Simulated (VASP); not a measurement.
# Al2BC3 (P4/mmm) in VASP: relaxation of cell and atoms with PBE

Aim: the relaxation of cell and atoms of Al2BC3 with PBE.

All numbers are computed with VASP 6.6.1; they aren't measurements. Logs are shortened: lines on timing, memory, paths and dates and some standing lists are left out, and cuts for length are marked.

### 1 The cell of the first run

It takes space group P4/mmm (No. 123, tetragonal). Conventional cell: a = 4.159 Å, b = 4.159 Å, c = 4.173 Å, α = 90.00°, β = 90.00°, γ = 90.00°. Al (site symmetry 4/mmm) has 4 C at 2.08 Å and 2 B at 2.09 Å within 2.8 Å. Within 2.8 Å of Al (site symmetry 4/mmm) lie 6 C at 2.08 to 2.09 Å. B (site symmetry 4/mmm) has 2 Al at 2.09 Å within 2.8 Å. Within 2.8 Å of C (site symmetry mmm) lie 4 Al at 2.08 Å. Within 2.8 Å of C (site symmetry 4/mmm) lie 2 Al at 2.09 Å.

The cell was generated, and may not be a known phase.

### 2 Relaxation of cell and atoms, PBE

Input file INCAR:

```
PREC = Accurate
ENCUT = 600
EDIFF = 1E-6
ISMEAR = 0
SIGMA = 0.1
LREAL = False
LASPH = True
NELM = 80
ALGO = Normal
ISIF = 3
LWAVE = False
LCHARG = False
GGA = PE
IBRION = 2
NSW = 100
EDIFFG = -0.01
```

Input file KPOINTS:

```
Automatic mesh
0
Gamma
  10 10 10
```

Input file POSCAR:

```
Al2BC3
1.0
    4.1588534016      0.0000000000      0.0000000000
    0.0000000000      4.1588534016      0.0000000000
    0.0000000000      0.0000000000      4.1734671542
Al B C
2 1 3
Direct
    0.0000000000      0.0000000000      0.0000000000
    0.5000000000      0.5000000000      0.0000000000
    0.0000000000      0.0000000000      0.5000000000
    0.5000000000      0.0000000000      0.0000000000
    0.0000000000      0.5000000000      0.0000000000
    0.5000000000      0.5000000000      0.5000000000
```

Potentials or basis: VASP PAW PBE potentials, release 64 (Al, B, C).

Started as:

```console
$ cat potpaw_PBE.64/Al/POTCAR potpaw_PBE.64/B/POTCAR potpaw_PBE.64/C/POTCAR > POTCAR
$ mpirun -np 1 vasp_std > vasp.out
```

OUTCAR:

```text
PREC = Accurate
   ENCUT = 600
   EDIFF = 1E-6
   ISMEAR = 0
   LREAL = False
   LASPH = True
   NELM = 80
   ISIF = 3
   GGA = PE
   IBRION = 2
   NSW = 100
   EDIFFG = -0.01

 ion  position               nearest neighbor table
   1  0.000  0.000  0.000-   4 2.08   5 2.08   5 2.08   4 2.08   3 2.09   3 2.09   2 2.94   2 2.94
                             2 2.94   2 2.94
   2  0.500  0.500  0.000-   4 2.08   5 2.08   4 2.08   5 2.08   6 2.09   6 2.09   1 2.94   1 2.94
                             1 2.94   1 2.94
   3  0.000  0.000  0.500-   1 2.09   1 2.09
   4  0.500  0.000  0.000-   1 2.08   2 2.08   2 2.08   1 2.08
   5  0.000  0.500  0.000-   1 2.08   2 2.08   1 2.08   2 2.08
   6  0.500  0.500  0.500-   2 2.09   2 2.09

  LATTYP: Found a simple tetragonal cell.
 ALAT       =     4.1588534016
 C/A-ratio  =     1.0035138898

  Lattice vectors:

 A1 = (   4.1588534016,   0.0000000000,   0.0000000000)
 A2 = (   0.0000000000,   4.1588534016,   0.0000000000)
 A3 = (   0.0000000000,   0.0000000000,   4.1734671542)

Analysis of symmetry for initial positions (statically):
=====================================================================
 Subroutine PRICEL returns:
 Original cell was already a primitive cell.

 Routine SETGRP: Setting up the symmetry group for a
 simple tetragonal supercell.

 Subroutine GETGRP returns: Found 16 space group operations
 (whereof 16 operations were pure point group operations)
 out of a pool of 16 trial point group operations.

The static configuration has the point symmetry D_4h.

Analysis of symmetry for dynamics (positions and initial velocities):
=====================================================================
 Subroutine PRICEL returns:
 Original cell was already a primitive cell.

 Routine SETGRP: Setting up the symmetry group for a
 simple tetragonal supercell.

 Subroutine GETGRP returns: Found 16 space group operations
 (whereof 16 operations were pure point group operations)
 out of a pool of 16 trial point group operations.

The dynamic configuration has the point symmetry D_4h.

 Subroutine INISYM returns: Found 16 space group operations
 (whereof 16 operations are pure point group operations),
 and found     1 'primitive' translations

----------------------------------------------------------------------------------------

                                     Primitive cell

  volume of cell :      72.1845

  direct lattice vectors                    reciprocal lattice vectors
     4.158853402  0.000000000  0.000000000     0.240450890  0.000000000  0.000000000
     0.000000000  4.158853402  0.000000000     0.000000000  0.240450890  0.000000000
     0.000000000  0.000000000  4.173467154     0.000000000  0.000000000  0.239608930

  length of vectors
     4.158853402  4.158853402  4.173467154     0.240450890  0.240450890  0.239608930

  position of ions in fractional coordinates (direct lattice)
     0.000000000  0.000000000  0.000000000
     0.500000000  0.500000000  0.000000000
     0.000000000  0.000000000  0.500000000
     0.500000000  0.000000000  0.000000000
     0.000000000  0.500000000  0.000000000
     0.500000000  0.500000000  0.500000000

  ion indices of the primitive-cell ions
   primitive index   ion index
                 1           1
                 2           2
                 3           3
                 4           4
                 5           5
                 6           6

----------------------------------------------------------------------------------------

 KPOINTS: Automatic mesh

Automatic generation of k-mesh.
 Grid dimensions read from file:
 generate k-points for:   10   10   10

 Generating k-lattice:

  Cartesian coordinates                     Fractional coordinates (reciprocal lattice)
     0.024045089  0.000000000  0.000000000     0.100000000  0.000000000  0.000000000
     0.000000000  0.024045089  0.000000000     0.000000000  0.100000000  0.000000000
     0.000000000  0.000000000  0.023960893     0.000000000  0.000000000  0.100000000

  Length of vectors
     0.024045089  0.024045089  0.023960893

  Shift w.r.t. Gamma in fractional coordinates (k-lattice)
     0.000000000  0.000000000  0.000000000

 Subroutine IBZKPT returns following result:
 ===========================================

 Found    126 irreducible k-points:

 Following reciprocal coordinates:
            Coordinates               Weight
  0.000000  0.000000  0.000000      1.000000
  0.100000  0.000000  0.000000      4.000000
  0.200000  0.000000  0.000000      4.000000
  0.300000  0.000000  0.000000      4.000000
  0.400000  0.000000  0.000000      4.000000
  0.500000  0.000000  0.000000      2.000000
[... 16 lines left out ...]
  0.100000  0.000000  0.100000      8.000000
  0.200000  0.000000  0.100000      8.000000
 [... further k-points ...]
   k-points           NKPTS =    126   k-points in BZ     NKDIM =    126   number of bands    NBANDS=     14
   number of dos      NEDOS =    301   number of ions     NIONS =      6
   total plane-waves  NPLWV =  46656
   dimension x,y,z NGX =    36 NGY =   36 NGZ =   36
   dimension x,y,z NGXF=    72 NGYF=   72 NGZF=   72
   ions per type =               2   1   3
   NGX,Y,Z   is equivalent  to a cutoff of  14.39, 14.39, 14.34 a.u.
   NGXF,Y,Z  is equivalent  to a cutoff of  28.78, 28.78, 28.68 a.u.
 SYSTEM =  unknown system
   PREC   = accura    normal or accurate (medium, high low for compatibility)
   ISTART =      0    job   : 0-new  1-cont  2-samecut
   ICHARG =      2    charge: 1-file 2-atom 10-const
   ISPIN  =      1    spin polarized calculation?
   LNONCOLLINEAR =      F non collinear calculations
   LSORBIT =      F    spin-orbit coupling
   LASPH  =      T    aspherical Exc in radial PAW
   ENCUT  =  600.0 eV  44.10 Ry    6.64 a.u.   8.31  8.31  8.34*2*pi/ulx,y,z
   NELM   =     80;   NELMIN=  2; NELMDL= -5     # of ELM steps
   EDIFF  = 0.1E-05   stopping-criterion for ELM
   LREAL  =      F    real-space projection
   EDIFFG = -.1E-01   stopping-criterion for IOM
   NSW    =    100    number of steps for IOM
   IBRION =      2    ionic relax: 0-MD 1-quasi-New 2-CG
   NFREE  =      1    steps in history (QN), initial steepest desc. (CG)
   ISIF   =      3    stress and relaxation
   ISYM   =      2    0-nonsym 1-usesym 2-fastsym
   POTIM  = 0.5000    time-step for ionic-motion
   TEBEG  =    0.0;   TEEND  =   0.0 temperature during run
   PSTRESS=    0.0 pullay stress
   NELECT =      21.0000    total number of electrons
   NUPDOWN=      -1.0000    fix difference up-down
   EMIN   =  10.00;   EMAX   =-10.00  energy-range for DOS
   EFERMI =   0.00;   METHOD = LEGACY
   ISMEAR =     0;   SIGMA  =   0.10  broadening in eV -4-tet -1-fermi 0-gaus
   EFERMI_NEDOS =   21; number of points for ismear=-14 and -15
   IALGO  =     38    algorithm
   IMIX   =      4    mixing-type and parameters
     AMIX     =   0.40;   BMIX     =  1.00
     AMIX_MAG =   1.60;   BMIX_MAG =  1.00
  volume/ion in A,a.u.               =      12.03        81.19
  Fermi-wavevector in a.u.,A,eV,Ry     =   1.084759  2.049897 16.009998  1.176702
  Thomas-Fermi vector in A             =   2.220856
   LORBIT       =      0    0 simple, 1 ext, 2 COOP (PROOUT), +10 PAW based schemes
   GGA     = PE    functional components
   LHFCALC =     F    Hartree Fock is set to
   AEXX    =    0.0000 exact exchange contribution
   IVDW    =     0    specifies the selected vdW correction
   LEPSILON=     F    determine dielectric tensor
   LRPA    =     F    only Hartree local field effects (RPA)
 conjugate gradient relaxation of ions
 non-spin polarized calculation
 Gauss-broadening in eV      SIGMA  =   0.10
  energy-cutoff  :      600.00
  volume of cell :       72.18
 maximum number of plane-waves:      2469
 NGX is ok and might be reduce to    36

--------------------------------------- Ionic step        1  -------------------------------------------

 number of electron      21.0000000 magnetization

 Free energy of the ion-electron system (eV)
  ---------------------------------------------------
  ext. energy  EPLUGINS =         0.00000000
  ---------------------------------------------------
  free energy    TOTEN  =       -29.39449863 eV

  energy without entropy =      -29.37257652  energy(sigma->0) =      -29.38353758

------------------------ aborting loop because EDIFF is reached ----------------------------------------

  FORCE on cell =-STRESS in cart. coord.  units (eV):
  Direction    XX          YY          ZZ          XY          YZ          ZX
  --------------------------------------------------------------------------------------
  -------------------------------------------------------------------------------------
  Total       -0.3793826     -0.3793826      0.2621636      0.0000000     -0.0000000      0.0000000
  in kB       -8.4206144     -8.4206144      5.8188704      0.0000000     -0.0000000      0.0000000
  external PRESSURE =      -3.6741195 kB  Pullay stress =       0.0000000 kB
[... 105 lines left out ...]
  energy  without entropy=      -29.3740580589  energy(sigma->0) =      -29.38505935

--------------------------------------- Ionic step        4  -------------------------------------------

 number of electron      21.0000001 magnetization

 Free energy of the ion-electron system (eV)
  ---------------------------------------------------
  ext. energy  EPLUGINS =         0.00000000
  ---------------------------------------------------
  free energy    TOTEN  =       -29.39610735 eV

  energy without entropy =      -29.37406827  energy(sigma->0) =      -29.38508781

 E-fermi :   4.5741     XC(G=0): -10.3634

 val. band max:        4.5681550479   @ k =   0.4000   0.3000   0.0000
 cond. band min:       4.5756522546   @ k =   0.5000   0.0000   0.4000
 fundamental gap:      0.0074972067
 Fermi energy:         4.5741032247

 k-point     1 :       0.0000    0.0000    0.0000
  band No.  band energies     occupation
      1      -8.5420      2.00000
      2      -3.7620      2.00000
      3      -3.6820      2.00000
      4      -0.4021      2.00000
      5      -0.4021      2.00000
      6      -0.3828      2.00000
      7       0.0113      2.00000
      8       3.7499      2.00000
      9       4.1027      2.00000
     10       4.1027      2.00000
     11       5.2861      0.00000
     12       5.2861      0.00000
     13       5.5742      0.00000
     14       7.6969      0.00000
[... 375 lines left out ...]
 k-point    24 :       0.2000    0.0000    0.1000
  band No.  band energies     occupation
      1      -8.2119      2.00000
      2      -4.5858      2.00000
      3      -3.7519      2.00000
      4      -1.2030      2.00000
      5      -0.0862      2.00000
      6       0.5683      2.00000
      7       1.2261      2.00000
      8       3.2080      2.00000
      9       3.3784      2.00000
     10       3.7786      2.00000
     11       4.7553      0.01040
     12       5.2517      0.00000
     13       5.5146      0.00000
     14       7.0705      0.00000

 [... further k-points ...]

------------------------ aborting loop because EDIFF is reached ----------------------------------------

  FORCE on cell =-STRESS in cart. coord.  units (eV):
  Direction    XX          YY          ZZ          XY          YZ          ZX
  --------------------------------------------------------------------------------------
  -------------------------------------------------------------------------------------
  Total       -0.0087934     -0.0087934     -0.0206685      0.0000000     -0.0000000      0.0000000
  in kB       -0.1957611     -0.1957611     -0.4601279      0.0000000     -0.0000000      0.0000000
  external PRESSURE =      -0.2838833 kB  Pullay stress =       0.0000000 kB
[... 21 lines left out ...]
  FREE ENERGIE OF THE ION-ELECTRON SYSTEM (eV)
  ---------------------------------------------------
  free  energy   TOTEN  =       -29.3961073477 eV

  energy  without entropy=      -29.3740682709  energy(sigma->0) =      -29.38508781

 reached required accuracy - stopping structural energy minimisation
```

Wall time 5.3 min (1 thread of Intel Xeon 8481C, shared host); peak memory 0.32 GiB.

What came out:

- Free energy: -29.3961 eV
- Relaxed volume: 11.99 Å³/atom
- Relaxed cell: a = 4.146 Å, b = 4.146 Å, c = 4.187 Å, α = 90.00°, β = 90.00°, γ = 90.00°
- Space group after relaxing (to 0.1 Å): P4/mmm (No. 123)
- Energy gained by relaxing: 0.3 meV/atom
- Ionic steps: 4
- Pressure after relaxing: 0.0 GPa
- Band gap on the k mesh: zero (an odd number of electrons rules out a gap without spin polarisation)

Step by step:
| step | energy change (eV) | largest force (eV/Å) | pressure (GPa) | volume (Å³) |
| --- | --- | --- | --- | --- |
| 1 | 0.0000 | 0.0000 | -0.37 | 72.18 |
| 2 | -0.0016 | 0.0000 | 0.09 | 71.90 |
| 3 | -0.0016 | 0.0000 | 0.14 | 71.87 |
| 4 | -0.0016 | 0.0000 | -0.03 | 71.97 |

Final structure:
```yaml
crystal:
  lattice:
    - [4.14583, 0.00000, 0.00000]
    - [0.00000, 4.14583, 0.00000]
    - [0.00000, 0.00000, 4.18714]
  atoms:
    - { symbol: Al, position: [0.00000, 0.00000, 0.00000] }
    - { symbol: Al, position: [0.50000, 0.50000, 0.00000] }
    - { symbol: B, position: [0.00000, 0.00000, 0.50000] }
    - { symbol: C, position: [0.50000, 0.00000, 0.00000] }
    - { symbol: C, position: [0.00000, 0.50000, 0.00000] }
    - { symbol: C, position: [0.50000, 0.50000, 0.50000] }
```

Caveat: an odd number of electrons without spin polarisation forces a metal; a magnetic or distorted state may lie lower.
